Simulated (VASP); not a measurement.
# BaTiO3 (C2/m) in VASP: a series of runs

Runs on BaTiO3. Level: PBE. Tasks: single point.

Everything below comes from runs of VASP 6.6.1. Logs are shortened: lines on timing, memory, paths and dates and some standing lists are left out, and cuts for length are marked.

### Step 1. The cell of the first run

The structure is monoclinic, space group C2/m (No. 12). The conventional cell has a = 5.601 Å, b = 5.713 Å, c = 4.018 Å, α = 90.00°, β = 91.63°, γ = 90.00°. Ba (site symmetry 2/m) has 12 O at 2.80 to 2.86 Å and 8 Ti at 3.40 to 3.49 Å within 3.7 Å. Within 2.7 Å of Ti (site symmetry 2/m) lie 6 O at 2.00 to 2.01 Å. Within 2.9 Å of O (site symmetry 2/m) lie 2 Ti at 2.01 Å and 4 Ba at 2.80 to 2.86 Å and 8 O at 2.81 to 2.86 Å. O (site symmetry -1) has 2 Ti at 2.00 Å and 8 O at 2.80 to 2.86 Å and 4 Ba at 2.81 to 2.86 Å within 2.9 Å.

### Step 2. Single point, PBE (equal xy, yz and zx shear strains of -2 %)

Contents of INCAR:

```
SYSTEM = BaTiO3
ALGO = Normal ; EDIFF = 1E-7
ENCUT = 520 ; GGA = PE
ISIF = 2 ; ISMEAR = -1
LASPH = .TRUE. ; LCHARG = .TRUE.
LELF = .TRUE. ; LREAL = .FALSE.
LVHAR = .TRUE. ; LWAVE = .FALSE.
NBANDS = 28 ; NELM = 60
PREC = Accurate ; SIGMA = 0.03
```

Contents of KPOINTS:

```
k-points
0
G
  7 7 7
  0 0 0
```

Contents of POSCAR:

```
BaTiO3
1.0
    3.9998000000     -0.0399980000     -0.0399980000
   -0.0399980000      3.9998000000     -0.0399980000
   -0.0401800000     -0.0401800000      4.0180000000
Ba Ti O
1 1 3
Direct
    0.0000000000      0.0000000000      0.0000000000
    0.5000000000      0.5000000000      0.5000000000
    0.5000000000      0.5000000000      0.0000000000
    0.5000000000      0.0000000000      0.5000000000
    0.0000000000      0.5000000000      0.5000000000
```

Potentials or basis: VASP PAW PBE potentials, release 64 (Ba_sv, Ti_sv, O).

Started as:

```console
> cat potpaw_PBE.64/Ba_sv/POTCAR potpaw_PBE.64/Ti_sv/POTCAR potpaw_PBE.64/O/POTCAR > POTCAR
> mpirun -np 1 vasp_std > vasp.out
```

OUTCAR:

```text
SYSTEM = BaTiO3
   EDIFF = 1E-7
   ENCUT = 520
   GGA = PE
   ISIF = 2
   ISMEAR = -1
   LASPH = .TRUE.
   LREAL = .FALSE.
   NELM = 60
   PREC = Accurate

 ion  position               nearest neighbor table
   1  0.000  0.000  0.000-   3 2.80   3 2.80   5 2.81   5 2.81   4 2.81   4 2.81   3 2.86   3 2.86
                             4 2.86   4 2.86   5 2.86   5 2.86   2 3.40   2 3.40   2 3.49   2 3.49
   2  0.500  0.500  0.500-   4 2.00   5 2.00   4 2.00   5 2.00   3 2.01   3 2.01   1 3.40   1 3.40
                             1 3.49   1 3.49   1 3.49   1 3.49   1 3.49   1 3.49
   3  0.500  0.500  0.000-   2 2.01   2 2.01   1 2.80   1 2.80   1 2.86   1 2.86
   4  0.500  0.000  0.500-   2 2.00   2 2.00   1 2.81   1 2.81   1 2.86   1 2.86
   5  0.000  0.500  0.500-   2 2.00   2 2.00   1 2.81   1 2.81   1 2.86   1 2.86

  LATTYP: Found a base centered monoclinic cell.
 ALAT       =     5.6005770344
 B/A-ratio  =     1.0200979445
 C/A-ratio  =     1.2140916598
 COS(beta)  =    -0.8068647163

  Lattice vectors:

 A1 = (  -3.9998000000,   0.0399980000,   0.0399980000)
 A2 = (   0.0399980000,  -3.9998000000,   0.0399980000)
 A3 = (   3.9196220000,   3.9196220000,   3.9380040000)

Analysis of symmetry for initial positions (statically):
=====================================================================
 Subroutine PRICEL returns:
 Original cell was already a primitive cell.

 Routine SETGRP: Setting up the symmetry group for a
 base centered monoclinic supercell.

 Subroutine GETGRP returns: Found  4 space group operations
 (whereof  4 operations were pure point group operations)
 out of a pool of  4 trial point group operations.

The static configuration has the point symmetry C_2h.

Analysis of symmetry for dynamics (positions and initial velocities):
=====================================================================
 Subroutine PRICEL returns:
 Original cell was already a primitive cell.

 Routine SETGRP: Setting up the symmetry group for a
 base centered monoclinic supercell.

 Subroutine GETGRP returns: Found  4 space group operations
 (whereof  4 operations were pure point group operations)
 out of a pool of  4 trial point group operations.

The dynamic configuration has the point symmetry C_2h.

 Subroutine INISYM returns: Found  4 space group operations
 (whereof  4 operations are pure point group operations),
 and found     1 'primitive' translations

----------------------------------------------------------------------------------------

                                     Primitive cell

  volume of cell :      64.2622

  direct lattice vectors                    reciprocal lattice vectors
     3.999800000 -0.039998000 -0.039998000     0.250063018  0.002525889  0.002525889
    -0.039998000  3.999800000 -0.039998000     0.002525889  0.250063018  0.002525889
    -0.040180000 -0.040180000  4.018000000     0.002514448  0.002514448  0.248930329

  length of vectors
     4.000199960  4.000199960  4.018401780     0.250088531  0.250088531  0.248955726

  position of ions in fractional coordinates (direct lattice)
     0.000000000  0.000000000  0.000000000
     0.500000000  0.500000000  0.500000000
     0.500000000  0.500000000  1.000000000
     0.500000000  1.000000000  0.500000000
     1.000000000  0.500000000  0.500000000

  ion indices of the primitive-cell ions
   primitive index   ion index
                 1           1
                 2           2
                 3           3
                 4           4
                 5           5

----------------------------------------------------------------------------------------

 KPOINTS: k-points

Automatic generation of k-mesh.
 Grid dimensions read from file:
 generate k-points for:    7    7    7

 Generating k-lattice:

  Cartesian coordinates                     Fractional coordinates (reciprocal lattice)
     0.035723288  0.000360841  0.000360841     0.142857143 -0.000000000 -0.000000000
     0.000360841  0.035723288  0.000360841    -0.000000000  0.142857143 -0.000000000
     0.000359207  0.000359207  0.035561476     0.000000000  0.000000000  0.142857143

  Length of vectors
     0.035726933  0.035726933  0.035565104

  Shift w.r.t. Gamma in fractional coordinates (k-lattice)
     0.000000000  0.000000000  0.000000000

 Subroutine IBZKPT returns following result:
 ===========================================

 Found    100 irreducible k-points:

 Following reciprocal coordinates:
            Coordinates               Weight
  0.000000  0.000000  0.000000      1.000000
  0.142857 -0.000000  0.000000      4.000000
  0.285714  0.000000 -0.000000      4.000000
  0.428571  0.000000  0.000000      4.000000
  0.142857  0.142857 -0.000000      2.000000
  0.285714  0.142857  0.000000      4.000000
[... 16 lines left out ...]
 -0.142857  0.000000  0.142857      4.000000
  0.142857  0.142857  0.142857      2.000000
 [... further k-points ...]
   k-points           NKPTS =    100   k-points in BZ     NKDIM =    100   number of bands    NBANDS=     28
   number of dos      NEDOS =    301   number of ions     NIONS =      5
   total plane-waves  NPLWV =  27000
   dimension x,y,z NGX =    30 NGY =   30 NGZ =   30
   dimension x,y,z NGXF=    60 NGYF=   60 NGZF=   60
   ions per type =               1   1   3
   NGX,Y,Z   is equivalent  to a cutoff of  12.47, 12.47, 12.41 a.u.
   NGXF,Y,Z  is equivalent  to a cutoff of  24.94, 24.94, 24.82 a.u.
 SYSTEM =  BaTiO3
   PREC   = accura    normal or accurate (medium, high low for compatibility)
   ISTART =      0    job   : 0-new  1-cont  2-samecut
   ICHARG =      2    charge: 1-file 2-atom 10-const
   ISPIN  =      1    spin polarized calculation?
   LNONCOLLINEAR =      F non collinear calculations
   LSORBIT =      F    spin-orbit coupling
   LASPH  =      T    aspherical Exc in radial PAW
   ENCUT  =  520.0 eV  38.22 Ry    6.18 a.u.   7.44  7.44  7.47*2*pi/ulx,y,z
   NELM   =     60;   NELMIN=  2; NELMDL= -5     # of ELM steps
   EDIFF  = 0.1E-06   stopping-criterion for ELM
   LREAL  =      F    real-space projection
   EDIFFG = 0.1E-05   stopping-criterion for IOM
   NSW    =      0    number of steps for IOM
   IBRION =     -1    ionic relax: 0-MD 1-quasi-New 2-CG
   NFREE  =      0    steps in history (QN), initial steepest desc. (CG)
   ISIF   =      2    stress and relaxation
   ISYM   =      2    0-nonsym 1-usesym 2-fastsym
   POTIM  = 0.5000    time-step for ionic-motion
   TEBEG  =    0.0;   TEEND  =   0.0 temperature during run
   PSTRESS=    0.0 pullay stress
   NELECT =      40.0000    total number of electrons
   NUPDOWN=      -1.0000    fix difference up-down
   EMIN   =  10.00;   EMAX   =-10.00  energy-range for DOS
   EFERMI =   0.00;   METHOD = LEGACY
   ISMEAR =    -1;   SIGMA  =   0.03  broadening in eV -4-tet -1-fermi 0-gaus
   EFERMI_NEDOS =   21; number of points for ismear=-14 and -15
   IALGO  =     38    algorithm
   IMIX   =      4    mixing-type and parameters
     AMIX     =   0.40;   BMIX     =  1.00
     AMIX_MAG =   1.60;   BMIX_MAG =  1.00
  volume/ion in A,a.u.               =      12.85        86.73
  Fermi-wavevector in a.u.,A,eV,Ry     =   1.397794  2.641447 26.583431  1.953827
  Thomas-Fermi vector in A             =   2.521015
   LORBIT       =      0    0 simple, 1 ext, 2 COOP (PROOUT), +10 PAW based schemes
   GGA     = PE    functional components
   LHFCALC =     F    Hartree Fock is set to
   AEXX    =    0.0000 exact exchange contribution
   IVDW    =     0    specifies the selected vdW correction
   LEPSILON=     F    determine dielectric tensor
   LRPA    =     F    only Hartree local field effects (RPA)
 non-spin polarized calculation
  energy-cutoff  :      520.00
  volume of cell :       64.26
 maximum number of plane-waves:      1755
 NGX is ok and might be reduce to    30

 number of electron      39.9999971 magnetization

 Free energy of the ion-electron system (eV)
  ---------------------------------------------------
  ext. energy  EPLUGINS =         0.00000000
  ---------------------------------------------------
  free energy    TOTEN  =       -39.93909206 eV

  energy without entropy =      -39.93909206  energy(sigma->0) =      -39.93909206

 E-fermi :   4.4937     XC(G=0): -11.2481

 val. band max:        3.7856355301   @ k =   0.4286   0.4286   0.4286
 cond. band min:       5.4813384887   @ k =   0.0000   0.0000   0.0000
 fundamental gap:      1.6957029585
 Fermi energy:         4.4936502149

 k-point     1 :       0.0000    0.0000    0.0000
  band No.  band energies     occupation
      1     -52.8327      2.00000
      2     -29.0606      2.00000
      3     -29.0340      2.00000
      4     -29.0328      2.00000
      5     -21.0022      2.00000
      6     -13.0713      2.00000
[... 20 lines left out ...]
     27       8.8942      0.00000
     28      11.1550      0.00000

 k-point     2 :       0.1429   -0.0000    0.0000
  band No.  band energies     occupation
      1     -52.8325      2.00000
      2     -29.0646      2.00000
      3     -29.0393      2.00000
      4     -29.0326      2.00000
      5     -20.9802      2.00000
      6     -13.0802      2.00000
[... 20 lines left out ...]
     27       9.2796      0.00000
     28      11.6358      0.00000

 k-point     3 :       0.2857    0.0000   -0.0000
  band No.  band energies     occupation
      1     -52.8321      2.00000
      2     -29.0802      2.00000
      3     -29.0450      2.00000
      4     -29.0318      2.00000
      5     -20.9299      2.00000
      6     -13.1661      2.00000
[... 20 lines left out ...]
     27      10.2669      0.00000
     28      12.1346      0.00000

 k-point     4 :       0.4286    0.0000    0.0000
  band No.  band energies     occupation
      1     -52.8317      2.00000
      2     -29.0960      2.00000
      3     -29.0462      2.00000
      4     -29.0311      2.00000
      5     -20.8886      2.00000
      6     -13.2726      2.00000
[... 578 lines left out ...]
     27      10.6169      0.00000
     28      12.4116      0.00000

 k-point    23 :      -0.1429    0.0000    0.1429
  band No.  band energies     occupation
      1     -52.8323      2.00000
      2     -29.0667      2.00000
      3     -29.0428      2.00000
      4     -29.0356      2.00000
      5     -20.9610      2.00000
      6     -13.0690      2.00000
[... 20 lines left out ...]
     27       9.6470      0.00000
     28      11.9268      0.00000

 k-point    24 :       0.1429    0.1429    0.1429
  band No.  band energies     occupation
      1     -52.8321      2.00000
      2     -29.0696      2.00000
      3     -29.0431      2.00000
      4     -29.0415      2.00000
      5     -20.9386      2.00000
      6     -13.0513      2.00000
[... 20 lines left out ...]
     27       9.9638      0.00000
     28      11.7403      0.00000

 [... further k-points ...]
[... 5 lines left out ...]
  --------------------------------------------------------------------------------------
  -------------------------------------------------------------------------------------
  Total        1.5512042      1.5512042      1.1998766      1.0140558      1.0103794      1.0103794
  in kB       38.6744592     38.6744592     29.9151967     25.2823328     25.1906712     25.1906727
  external PRESSURE =      35.7547051 kB  Pullay stress =       0.0000000 kB

 VOLUME and BASIS-vectors are now :
 -----------------------------------------------------------------------------
  energy-cutoff  :      520.00
  volume of cell :       64.26
      direct lattice vectors                 reciprocal lattice vectors
     3.999800000 -0.039998000 -0.039998000     0.250063018  0.002525889  0.002525889
    -0.039998000  3.999800000 -0.039998000     0.002525889  0.250063018  0.002525889
    -0.040180000 -0.040180000  4.018000000     0.002514448  0.002514448  0.248930329

 POSITION                                       TOTAL-FORCE (eV/Angst)
 -----------------------------------------------------------------------------------
      0.00000      0.00000      0.00000        -0.000000      0.000000     -0.000000
      1.95981      1.95981      1.96900         0.000000     -0.000000      0.000000
      1.97990      1.97990     -0.04000        -0.000000      0.000000      0.000000
      1.97981     -0.04009      1.98900        -0.000000      0.000000      0.000000
     -0.04009      1.97981      1.98900        -0.000000      0.000000      0.000000
 -----------------------------------------------------------------------------------
    total drift:                                0.000000      0.000000     -0.000000

  FREE ENERGIE OF THE ION-ELECTRON SYSTEM (eV)
  ---------------------------------------------------
  free  energy   TOTEN  =       -39.9390920635 eV

  energy  without entropy=      -39.9390920635  energy(sigma->0) =      -39.93909206
```

It took 5.2 min on 1 thread of Oxide Virtual Turin-like, shared host; peak memory 0.26 GiB.

Results:

- Free energy: -39.9391 eV
- Pressure: 3.6 GPa
- Band gap on the k mesh: 1.70 eV

Caveat: the cell differs from its parent crystal (equal xy, yz and zx shear strains of -2 %); the cell stands under pressure; spin-orbit coupling is left out, which moves the levels of the heavy elements. A k mesh can miss the band edges.

### Step 3. Single point, PBE (equal xy, yz and zx shear strains of +1 %)

Contents of INCAR:

```
SYSTEM = BaTiO3
PREC = Accurate
ENCUT = 520
EDIFF = 1E-7
ISMEAR = -1
SIGMA = 0.03
LREAL = .FALSE.
LASPH = .TRUE.
NELM = 100
ALGO = Normal
ISIF = 2
LWAVE = .FALSE.
LCHARG = .FALSE.
GGA = PE
NBANDS = 28
```

Contents of KPOINTS:

```
Automatic mesh
0
G
  7 7 7
  0 0 0
```

Edit POSCAR of step 2 so:

```diff
@@ -2,5 +2,5 @@
 1.0
-    3.9998000000     -0.0399980000     -0.0399980000
-   -0.0399980000      3.9998000000     -0.0399980000
-   -0.0401800000     -0.0401800000      4.0180000000
+    3.9998000000      0.0199990000      0.0199990000
+    0.0199990000      3.9998000000      0.0199990000
+    0.0200900000      0.0200900000      4.0180000000
 Ba Ti O
```

Potentials or basis: VASP PAW PBE potentials, release 64 (Ba_sv, Ti_sv, O).

Started as:

```console
> cat potpaw_PBE.64/Ba_sv/POTCAR potpaw_PBE.64/Ti_sv/POTCAR potpaw_PBE.64/O/POTCAR > POTCAR
> mpirun -np 1 vasp_std > vasp.out
```

OUTCAR:

```text
SYSTEM = BaTiO3
   PREC = Accurate
   ENCUT = 520
   EDIFF = 1E-7
   ISMEAR = -1
   LREAL = .FALSE.
   LASPH = .TRUE.
   NELM = 100
   ISIF = 2
   GGA = PE

 ion  position               nearest neighbor table
   1  0.000  0.000  0.000-   3 2.81   3 2.81   4 2.82   5 2.82   5 2.82   4 2.82   3 2.84   3 2.84
                             4 2.85   5 2.85   4 2.85   5 2.85   2 3.46   2 3.46   2 3.46   2 3.46
   2  0.500  0.500  0.500-   4 2.00   5 2.00   4 2.00   5 2.00   3 2.01   3 2.01   1 3.46   1 3.46
                             1 3.46   1 3.46   1 3.46   1 3.46   1 3.50   1 3.50
[... 954 lines left out ...]
  -------------------------------------------------------------------------------------
  Total        1.5138446      1.5138446      1.1622381     -0.5013372     -0.4995456     -0.4995456
  in kB       37.7344368     37.7344368     28.9702116    -12.4964444    -12.4517874    -12.4517882
  external PRESSURE =      34.8130284 kB  Pullay stress =       0.0000000 kB

 VOLUME and BASIS-vectors are now :
 -----------------------------------------------------------------------------
  energy-cutoff  :      520.00
  volume of cell :       64.28
      direct lattice vectors                 reciprocal lattice vectors
     3.999800000  0.019999000  0.019999000     0.250024940 -0.001243905 -0.001243905
     0.019999000  3.999800000  0.019999000    -0.001243905  0.250024940 -0.001243905
     0.020090000  0.020090000  4.018000000    -0.001238271 -0.001238271  0.248892423

 POSITION                                       TOTAL-FORCE (eV/Angst)
 -----------------------------------------------------------------------------------
      0.00000      0.00000      0.00000        -0.000000     -0.000000      0.000000
      2.01994      2.01994      2.02900         0.000000     -0.000000      0.000000
      2.00990      2.00990      0.02000        -0.000000      0.000000      0.000000
      2.00995      0.02004      2.01900        -0.000000     -0.000000     -0.000000
      0.02004      2.00995      2.01900        -0.000000     -0.000000      0.000000
 -----------------------------------------------------------------------------------
    total drift:                                0.000000      0.000000     -0.000000

  FREE ENERGIE OF THE ION-ELECTRON SYSTEM (eV)
  ---------------------------------------------------
  free  energy   TOTEN  =       -39.9623798819 eV

  energy  without entropy=      -39.9623798819  energy(sigma->0) =      -39.96237988
```

Run time: 4.7 min. Hardware: 1 thread of Oxide Virtual Turin-like, shared host; peak memory 0.27 GiB.

What came out:

- Free energy: -39.9624 eV
- Pressure: 3.5 GPa
- Band gap on the k mesh: 1.77 eV (least direct gap 1.83 eV)

Stress tensor (GPa, compression positive):
```
 3.77 -1.25 -1.25
-1.25  3.77 -1.25
-1.25 -1.25  2.90
```

Caveat: the cell differs from its parent crystal (equal xy, yz and zx shear strains of +1 %); the cell stands under pressure; spin-orbit coupling is left out, which moves the levels of the heavy elements. A k mesh can miss the band edges.

(Continued in part 2 of 2.)
